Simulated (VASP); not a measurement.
# SiSbS3 (R3m) in VASP: single point with PBE

Aim: the single point of SiSbS3 with PBE.

Everything below comes from runs of VASP 6.6.1. Logs are shortened: lines on timing, memory, paths and dates and some standing lists are left out, and cuts for length are marked.

## 1. The cell of the first run

The structure is trigonal, space group R3m (No. 160). Conventional cell: a = 6.558 Å, b = 6.558 Å, c = 12.743 Å, α = 90.00°, β = 90.00°, γ = 120.00°. Within 2.6 Å of Si (site symmetry 3m) lie 2 S at 1.94 to 1.95 Å. Within 3.0 Å of Sb (site symmetry 3m) lie 1 S at 2.25 Å. Within 3.1 Å of S (site symmetry 3m) lie 1 Sb at 2.25 Å and 1 S at 3.06 Å. Within 2.6 Å of S (site symmetry 3m) lie 1 Si at 1.94 Å. S (site symmetry 3m) has 1 Si at 1.95 Å within 2.6 Å.

The cell was generated, and may not be a known phase.

## 2. Single point, PBE

Contents of INCAR:

```
PREC = Accurate
ENCUT = 500
EDIFF = 1E-6
ISMEAR = 0
SIGMA = 0.2
LREAL = False
LASPH = True
NELM = 120
ALGO = Normal
ISIF = 2
LWAVE = False
LCHARG = False
GGA = PE
NBANDS = 22
GGA_COMPAT = False
```

Contents of KPOINTS:

```
Automatic mesh
0
Gamma
  3 3 3
```

Contents of POSCAR:

```
SiSbS3
1.0
    3.2789312188      1.8930918218      4.2475782520
   -3.2789312188      1.8930918218      4.2475782520
    0.0000000000     -3.7861836437      4.2475782520
Si Sb S
1 1 3
Direct
    0.9205256858      0.9205256858      0.9205256858
    0.3517909545      0.3517909545      0.3517909545
    0.5284499821      0.5284499821      0.5284499821
    0.7684056750      0.7684056750      0.7684056750
    0.0738137926      0.0738137926      0.0738137926
```

Potentials or basis: VASP PAW PBE potentials, release 64 (Si, Sb, S).

Run with:

```console
> cat potpaw_PBE.64/Si/POTCAR potpaw_PBE.64/Sb/POTCAR potpaw_PBE.64/S/POTCAR > POTCAR
> mpirun -np 1 vasp_std > vasp.out
```

OUTCAR:

```text
PREC = Accurate
   ENCUT = 500
   EDIFF = 1E-6
   ISMEAR = 0
   LREAL = False
   LASPH = True
   NELM = 120
   ISIF = 2
   GGA = PE

 ion  position               nearest neighbor table
   1  0.921  0.921  0.921-   4 1.94   5 1.95
   2  0.352  0.352  0.352-   3 2.25
   3  0.528  0.528  0.528-   2 2.25
   4  0.768  0.768  0.768-   1 1.94
   5  0.074  0.074  0.074-   1 1.95

  LATTYP: Found a trigonal (rhomboedric) cell.
 ALAT       =     5.6900885398
 COS(alpha) =     0.3358647058

  Lattice vectors:

 A1 = (   3.2789312188,   1.8930918218,   4.2475782520)
 A2 = (  -3.2789312188,   1.8930918218,   4.2475782520)
 A3 = (   0.0000000000,  -3.7861836437,   4.2475782520)

Analysis of symmetry for initial positions (statically):
=====================================================================
 Subroutine PRICEL returns:
 Original cell was already a primitive cell.

 Routine SETGRP: Setting up the symmetry group for a
 trigonal (rhombohedral) supercell.

 Subroutine GETGRP returns: Found  6 space group operations
 (whereof  6 operations were pure point group operations)
 out of a pool of 12 trial point group operations.

The static configuration has the point symmetry C_3v.

Analysis of symmetry for dynamics (positions and initial velocities):
=====================================================================
 Subroutine PRICEL returns:
 Original cell was already a primitive cell.

 Routine SETGRP: Setting up the symmetry group for a
 trigonal (rhombohedral) supercell.

 Subroutine GETGRP returns: Found  6 space group operations
 (whereof  6 operations were pure point group operations)
 out of a pool of 12 trial point group operations.

The dynamic configuration has the point symmetry C_3v.

 Subroutine INISYM returns: Found  6 space group operations
 (whereof  6 operations are pure point group operations),
 and found     1 'primitive' translations

----------------------------------------------------------------------------------------

                                     Primitive cell

  volume of cell :     158.1964

  direct lattice vectors                    reciprocal lattice vectors
     3.278931219  1.893091822  4.247578252     0.152488713  0.088039399  0.078476090
    -3.278931219  1.893091822  4.247578252    -0.152488713  0.088039399  0.078476090
     0.000000000 -3.786183644  4.247578252     0.000000000 -0.176078798  0.078476090

  length of vectors
     5.690088540  5.690088540  5.690088540     0.192775102  0.192775102  0.192775102

  position of ions in fractional coordinates (direct lattice)
     0.920525686  0.920525686  0.920525686
     0.351790954  0.351790954  0.351790954
     0.528449982  0.528449982  0.528449982
     0.768405675  0.768405675  0.768405675
     0.073813793  0.073813793  0.073813793

  ion indices of the primitive-cell ions
   primitive index   ion index
                 1           1
                 2           2
                 3           3
                 4           4
                 5           5

----------------------------------------------------------------------------------------

 KPOINTS: Automatic mesh

Automatic generation of k-mesh.
 Grid dimensions read from file:
 generate k-points for:    3    3    3

 Generating k-lattice:

  Cartesian coordinates                     Fractional coordinates (reciprocal lattice)
     0.050829571  0.029346466  0.026158697     0.333333333 -0.000000000  0.000000000
    -0.050829571  0.029346466  0.026158697    -0.000000000  0.333333333  0.000000000
     0.000000000 -0.058692933  0.026158697     0.000000000  0.000000000  0.333333333

  Length of vectors
     0.064258367  0.064258367  0.064258367

  Shift w.r.t. Gamma in fractional coordinates (k-lattice)
     0.000000000  0.000000000  0.000000000

 Subroutine IBZKPT returns following result:
 ===========================================

 Found      6 irreducible k-points:

 Following reciprocal coordinates:
            Coordinates               Weight
  0.000000  0.000000  0.000000      1.000000
  0.333333  0.000000  0.000000      6.000000
  0.333333  0.333333  0.000000      6.000000
 -0.333333  0.333333  0.000000      6.000000
  0.333333  0.333333  0.333333      2.000000
 -0.333333  0.333333  0.333333      6.000000
   k-points           NKPTS =      6   k-points in BZ     NKDIM =      6   number of bands    NBANDS=     22
   number of dos      NEDOS =    301   number of ions     NIONS =      5
   total plane-waves  NPLWV =  74088
   dimension x,y,z NGX =    42 NGY =   42 NGZ =   42
   dimension x,y,z NGXF=    84 NGYF=   84 NGZF=   84
   ions per type =               1   1   3
   NGX,Y,Z   is equivalent  to a cutoff of  12.27, 12.27, 12.27 a.u.
   NGXF,Y,Z  is equivalent  to a cutoff of  24.54, 24.54, 24.54 a.u.
 SYSTEM =  unknown system
   PREC   = accura    normal or accurate (medium, high low for compatibility)
   ISTART =      0    job   : 0-new  1-cont  2-samecut
   ICHARG =      2    charge: 1-file 2-atom 10-const
   ISPIN  =      1    spin polarized calculation?
   LNONCOLLINEAR =      F non collinear calculations
   LSORBIT =      F    spin-orbit coupling
   LASPH  =      T    aspherical Exc in radial PAW
   ENCUT  =  500.0 eV  36.75 Ry    6.06 a.u.  10.37 10.37 10.37*2*pi/ulx,y,z
   NELM   =    120;   NELMIN=  2; NELMDL= -5     # of ELM steps
   EDIFF  = 0.1E-05   stopping-criterion for ELM
   LREAL  =      F    real-space projection
   EDIFFG = 0.1E-04   stopping-criterion for IOM
   NSW    =      0    number of steps for IOM
   IBRION =     -1    ionic relax: 0-MD 1-quasi-New 2-CG
   NFREE  =      0    steps in history (QN), initial steepest desc. (CG)
   ISIF   =      2    stress and relaxation
   ISYM   =      2    0-nonsym 1-usesym 2-fastsym
   POTIM  = 0.5000    time-step for ionic-motion
   TEBEG  =    0.0;   TEEND  =   0.0 temperature during run
   PSTRESS=    0.0 pullay stress
   NELECT =      27.0000    total number of electrons
   NUPDOWN=      -1.0000    fix difference up-down
   EMIN   =  10.00;   EMAX   =-10.00  energy-range for DOS
   EFERMI =   0.00;   METHOD = LEGACY
   ISMEAR =     0;   SIGMA  =   0.20  broadening in eV -4-tet -1-fermi 0-gaus
   EFERMI_NEDOS =   21; number of points for ismear=-14 and -15
   IALGO  =     38    algorithm
   IMIX   =      4    mixing-type and parameters
     AMIX     =   0.40;   BMIX     =  1.00
     AMIX_MAG =   1.60;   BMIX_MAG =  1.00
  volume/ion in A,a.u.               =      31.64       213.51
  Fermi-wavevector in a.u.,A,eV,Ry     =   0.908093  1.716048 11.219823  0.824634
  Thomas-Fermi vector in A             =   2.031979
   LORBIT       =      0    0 simple, 1 ext, 2 COOP (PROOUT), +10 PAW based schemes
   GGA     = PE    functional components
   LHFCALC =     F    Hartree Fock is set to
   AEXX    =    0.0000 exact exchange contribution
   IVDW    =     0    specifies the selected vdW correction
   LEPSILON=     F    determine dielectric tensor
   LRPA    =     F    only Hartree local field effects (RPA)
 non-spin polarized calculation
 Gauss-broadening in eV      SIGMA  =   0.20
  energy-cutoff  :      500.00
  volume of cell :      158.20
 maximum number of plane-waves:      4035
 NGX is ok and might be reduce to    42

 number of electron      26.9999997 magnetization

 Free energy of the ion-electron system (eV)
  ---------------------------------------------------
  ext. energy  EPLUGINS =         0.00000000
  ---------------------------------------------------
  free energy    TOTEN  =       -20.09722084 eV

  energy without entropy =      -20.04291552  energy(sigma->0) =      -20.07006818

 E-fermi :   2.3908     XC(G=0):  -7.9451

 val. band max:        2.2351402206   @ k =   0.3333   0.3333   0.0000
 cond. band min:       2.4298663883   @ k =   0.0000   0.0000   0.0000
 fundamental gap:      0.1947261677
 Fermi energy:         2.3908215686

 k-point     1 :       0.0000    0.0000    0.0000
  band No.  band energies     occupation
      1     -11.6191      2.00000
      2     -10.5857      2.00000
      3     -10.3494      2.00000
      4      -5.6442      2.00000
      5      -4.2666      2.00000
      6      -2.1063      2.00000
[... 14 lines left out ...]
     21       9.6492      0.00000
     22       9.6492      0.00000

 k-point     2 :       0.3333    0.0000    0.0000
  band No.  band energies     occupation
      1     -11.5013      2.00000
      2     -10.7020      2.00000
      3     -10.3580      2.00000
      4      -5.7911      2.00000
      5      -4.2549      2.00000
      6      -2.3871      2.00000
[... 14 lines left out ...]
     21       8.8973      0.00000
     22       8.9457      0.00000

 k-point     3 :       0.3333    0.3333    0.0000
  band No.  band energies     occupation
      1     -11.4280      2.00000
      2     -10.7236      2.00000
      3     -10.3998      2.00000
      4      -5.9024      2.00000
      5      -4.3500      2.00000
      6      -2.2348      2.00000
[... 14 lines left out ...]
     21       8.8681      0.00000
     22       8.9856      0.00000

 k-point     4 :      -0.3333    0.3333    0.0000
  band No.  band energies     occupation
      1     -11.4129      2.00000
      2     -10.6754      2.00000
      3     -10.4730      2.00000
      4      -5.8979      2.00000
      5      -4.4216      2.00000
      6      -1.9999      2.00000
[... 14 lines left out ...]
     21       8.4518      0.00000
     22       8.9365      0.00000

 k-point     5 :       0.3333    0.3333    0.3333
  band No.  band energies     occupation
      1     -11.3722      2.00000
      2     -10.7752      2.00000
      3     -10.3878      2.00000
      4      -6.0036      2.00000
      5      -4.3824      2.00000
      6      -1.8460      2.00000
[... 14 lines left out ...]
     21       9.0106      0.00000
     22       9.0106      0.00000

 k-point     6 :      -0.3333    0.3333    0.3333
  band No.  band energies     occupation
      1     -11.3515      2.00000
      2     -10.6795      2.00000
      3     -10.5138      2.00000
      4      -6.1017      2.00000
      5      -4.1762      2.00000
      6      -2.2442      2.00000
[... 14 lines left out ...]
     21       8.5891      0.00000
     22       8.8122      0.00000

------------------------ aborting loop because EDIFF is reached ----------------------------------------

  FORCE on cell =-STRESS in cart. coord.  units (eV):
  Direction    XX          YY          ZZ          XY          YZ          ZX
  --------------------------------------------------------------------------------------
  -------------------------------------------------------------------------------------
  Total       -0.0236684     -0.0236684      0.4220774      0.0000000     -0.0000000      0.0000000
  in kB       -0.2397082     -0.2397082      4.2747036      0.0000000     -0.0000000      0.0000000
  external PRESSURE =       1.2650957 kB  Pullay stress =       0.0000000 kB

 VOLUME and BASIS-vectors are now :
 -----------------------------------------------------------------------------
  energy-cutoff  :      500.00
  volume of cell :      158.20
      direct lattice vectors                 reciprocal lattice vectors
     3.278931219  1.893091822  4.247578252     0.152488713  0.088039399  0.078476090
    -3.278931219  1.893091822  4.247578252    -0.152488713  0.088039399  0.078476090
     0.000000000 -3.786183644  4.247578252     0.000000000 -0.176078798  0.078476090

 POSITION                                       TOTAL-FORCE (eV/Angst)
 -----------------------------------------------------------------------------------
      0.00000     -0.00000     11.73001         0.000000      0.000000     -0.004052
      0.00000     -0.00000      4.48278         0.000000      0.000000     -0.054755
      0.00000     -0.00000      6.73390         0.000000     -0.000000      0.021493
      0.00000     -0.00000      9.79159         0.000000     -0.000000      0.043331
      0.00000     -0.00000      0.94059         0.000000      0.000000     -0.006016
 -----------------------------------------------------------------------------------
    total drift:                               -0.000000     -0.000000     -0.000423

  FREE ENERGIE OF THE ION-ELECTRON SYSTEM (eV)
  ---------------------------------------------------
  free  energy   TOTEN  =       -20.0972208405 eV

  energy  without entropy=      -20.0429155203  energy(sigma->0) =      -20.07006818
```

Wall time 26 s (1 thread of Intel Xeon (Emerald Rapids), shared host); peak memory 0.25 GiB.

What came out:

```
Free energy            : -20.0972 eV
Pressure               : 0.1 GPa
Largest force          : 0.055 eV/Å
Band gap on the k mesh : zero (an odd number of electrons rules out a gap without spin polarisation)
```

Forces on the atoms (eV/Å):
```
Si   0.000  0.000 -0.004
Sb   0.000  0.000 -0.055
S    0.000  0.000  0.021
S    0.000  0.000  0.043
S    0.000  0.000 -0.006
```

Stress tensor (GPa, compression positive):
```
-0.02  0.00  0.00
 0.00 -0.02  0.00
 0.00  0.00  0.43
```

Levels at points of the mesh, in eV from the Fermi level:
| k point | band 10 | band 11 | band 12 | band 13 | band 14 | band 15 | band 16 | band 17 |
| --- | --- | --- | --- | --- | --- | --- | --- | --- |
| (0.00, 0.00, 0.00) | -2.65 | -2.65 | -1.70 | -1.70 | 0.04 | 0.04 | 1.76 | 1.76 |

Caveat: the k points lie up to 0.40 Å⁻¹ apart, too coarse for converged energies and pressures of a metal; spin-orbit coupling is left out, which moves the levels of the heavy elements; an odd number of electrons without spin polarisation forces a metal; a magnetic or distorted state may lie lower.

The gap in the log of VASP goes by the Fermi energy; the results here count the filled bands.